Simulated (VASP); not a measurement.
The system is LaAl3N2.

```
La Al N
1.0
     4.68749    0.00000    0.00000
    -2.34374    4.05948    0.00000
     0.00000    0.00000    5.79906
La Al N
1 3 2
Cartesian
  0.0000 0.0000 0.0000
  3.4611 0.0000 2.8995
  -1.7306 2.9974 2.8995
  0.6132 1.0621 2.8995
  0.0000 2.7063 0.0000
  2.3437 1.3532 0.0000
```

The cell was generated, and may not be a known phase.

| Quantity | Value |
| --- | --- |
| Program | VASP 6.6.1 |
| Task | relaxation of cell and atoms |
| Functional | PBE |
| Potentials or basis | VASP PAW PBE potentials, release 64 (La, Al, N) |
| Cutoff | 600 eV |
| k mesh | 4 × 4 × 3 |
| Occupations | gaussian, width 0.2 eV |
| Spin | no spin polarisation |

At the start: pressure 6.5 GPa; volume 18.39 Å³/atom.

Problem. How do energy, volume and symmetry change on relaxing?

Solution. Over 7 steps the energy falls by 657.9 meV/atom and the volume is 17.59 Å³/atom (-4.3 %); space group P-62m (No. 189, to 0.1 Å) before and after.

The path:
| step | energy change (eV) | largest force (eV/Å) | pressure (GPa) | volume (Å³) |
| --- | --- | --- | --- | --- |
| 1 | 0.0000 | 8.9691 | 6.52 | 110.35 |
| 2 | -2.9828 | 0.2953 | -10.50 | 122.72 |
| 3 | -3.1761 | 0.6605 | -9.06 | 118.39 |
| 4 | -3.9077 | 0.2990 | 2.99 | 102.53 |
| 5 | -3.9455 | 0.0640 | 0.23 | 105.01 |
| 6 | -3.9451 | 0.0415 | -0.04 | 105.27 |
| 7 | -3.9473 | 0.0023 | -0.09 | 105.57 |

Final structure:
```
La Al N
1.0
     4.49216    0.00000    0.00000
    -2.24608    3.89032    0.00000
     0.00000    0.00000    6.04066
La Al N
1 3 2
Direct
  0.00000 0.00000 0.00000
  0.66428 0.00000 0.50000
  0.00000 0.66428 0.50000
  0.33572 0.33572 0.50000
  0.33333 0.66667 0.00000
  0.66667 0.33333 0.00000
```

Caveat: the k points lie up to 0.40 Å⁻¹ apart in the final cell, too coarse for converged energies and pressures of a metal.

The PBE cell relaxation behind this (6 atoms in its input) took 3.2 min (wall time) on one MPI rank of Intel Xeon 8481C. Launch command: `mpirun -np 1 vasp_std > vasp.out`. The host was shared with other jobs, which can slow a run.
